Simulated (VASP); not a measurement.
Set up this calculation in VASP 6.6.1, as the native input.

```yaml
Task: single point
Functional: PBE
Dispersion: D4
Potentials_or_basis: VASP PAW PBE potentials, release 64 (W_sv, Se, Ti_sv, Cl)
Cutoff: 400 eV
k_mesh: 1 × 1 × 1
Occupations: gaussian, width 0.03 eV
Spin: no spin polarisation
Dipole_correction: no
Further_INCAR_settings: LREAL = Auto; ALGO = Normal; EDIFF = 1e-06; NBANDS = 260; NELMDL = -8
```

The structure of TiW16Se32Cl4 lies in POSCAR:

```
TiW16Se32Cl4
1.0
   13.1280000000      0.0000000000      0.0000000000
   -6.5640000000     11.3691815009      0.0000000000
    0.0000000000      0.0000000000     18.8400000000
W Se Ti Cl
16 32 1 4
Direct
    0.0004532300      0.0003492200      0.2210686000
    0.0004564300      0.2503487600      0.2210691900
    0.0005013700      0.5003547900      0.2212927700
    0.0005015400      0.7503891700      0.2212933700
    0.2505463500      0.0004365600      0.2212579900
    0.2503168500      0.2502802300      0.2211713200
    0.2505458500      0.5003524100      0.2212576900
    0.2505413000      0.7503924200      0.2212806100
    0.5005728900      0.0003314100      0.2210170800
    0.5006466500      0.2502627200      0.2211262700
    0.5006461000      0.5006250100      0.2211293500
    0.5005714900      0.7504833100      0.2210180000
    0.7505278800      0.0003848600      0.2210467000
    0.7505732000      0.2503245800      0.2210303000
    0.7504617600      0.5003524900      0.2212491400
    0.7505706000      0.7504871200      0.2210338500
    0.1668905400      0.0836111400      0.3104308200
    0.1672289900      0.0836959200      0.1318470500
    0.1668953100      0.3335241500      0.3104330700
    0.1672303700      0.3337761400      0.1318470100
    0.1672341900      0.5836776600      0.3106161400
    0.1671711400      0.5837077200      0.1320059400
    0.1672355800      0.8338021000      0.3106167700
    0.1671722100      0.8337087900      0.1320060300
    0.4174270800      0.0835863100      0.3103670900
    0.4171004700      0.0836665700      0.1318120600
    0.4172666100      0.3337516800      0.3100409400
    0.4171829600      0.3337137900      0.1319221800
    0.4174242000      0.5840828700      0.3103665700
    0.4171008300      0.5836759700      0.1318135600
    0.4173520800      0.8337983300      0.3104571700
    0.4170148600      0.8336278600      0.1317853700
    0.6671946600      0.0836876000      0.3103720500
    0.6672150800      0.0837010200      0.1317008400
    0.6673036300      0.3334715700      0.3103730200
    0.6672377000      0.3337869900      0.1318122000
    0.6673021400      0.5840687500      0.3103786100
    0.6672361300      0.5836924400      0.1318144500
    0.6671940300      0.8337503700      0.3103732500
    0.6672148900      0.8337540500      0.1317031600
    0.9171437000      0.0836937700      0.3103977400
    0.9172008200      0.0837224000      0.1317403200
    0.9170973200      0.3335552100      0.3104819700
    0.9172935500      0.3338677200      0.1318153400
    0.9170714100      0.5836568600      0.3106219500
    0.9171935600      0.5837185000      0.1320065700
    0.9170981700      0.8337855100      0.3104832100
    0.9172895500      0.8336657000      0.1318167800
    0.4210209400      0.3355179100      0.5181193700
    0.6035141400      0.4265887900      0.4819950400
    0.3296476800      0.1531062000      0.4818300900
    0.4209619800      0.3354551300      0.6338588600
    0.3300198700      0.4269171600      0.4818048600
```

One way to write it, as run:

INCAR

```
SYSTEM = TiW16Se32Cl4
ALGO     = Normal         ! electronic algorithm
EDIFF    = 1E-6           ! SCF threshold, eV
ENCUT    = 400            ! plane-wave cutoff, eV
GGA      = PE             ! functional
GGA_COMPAT= .FALSE.      
ISIF     = 2              ! what is computed and relaxed
ISMEAR   = 0              ! smearing method
IVDW     = 13             ! dispersion correction
LASPH    = .TRUE.         ! aspherical terms in the spheres
LCHARG   = .FALSE.        ! write CHGCAR
LREAL    = Auto         
LWAVE    = .FALSE.        ! write WAVECAR
NBANDS   = 260            ! bands
NELM     = 120            ! most SCF steps
NELMDL   = -8           
PREC     = Accurate       ! precision mode
SIGMA    = 0.03           ! smearing width, eV
```

KPOINTS

```
k-points
0
G
  1 1 1
  0 0 0
```

Potentials or basis: VASP PAW PBE potentials, release 64 (W_sv, Se, Ti_sv, Cl).

Run with:

```bash
$ cat potpaw_PBE.64/W_sv/POTCAR potpaw_PBE.64/Se/POTCAR potpaw_PBE.64/Ti_sv/POTCAR potpaw_PBE.64/Cl/POTCAR > POTCAR
$ mpirun -np 1 vasp_gam > vasp.out
```

It gave:

```
Largest force              : 0.038 eV/Å
Band gap on the k mesh     : 0.85 eV
Dispersion energy per atom : -0.360 eV
```

Caveat: the k points lie up to 0.55 Å⁻¹ apart; there is no dipole correction, which matters where the two faces differ; spin-orbit coupling is left out, which moves the levels of the heavy elements.

Run time: 32 min on 1 thread of Intel Xeon 8259CL, with other jobs on the host, peak memory 1.7 GiB.
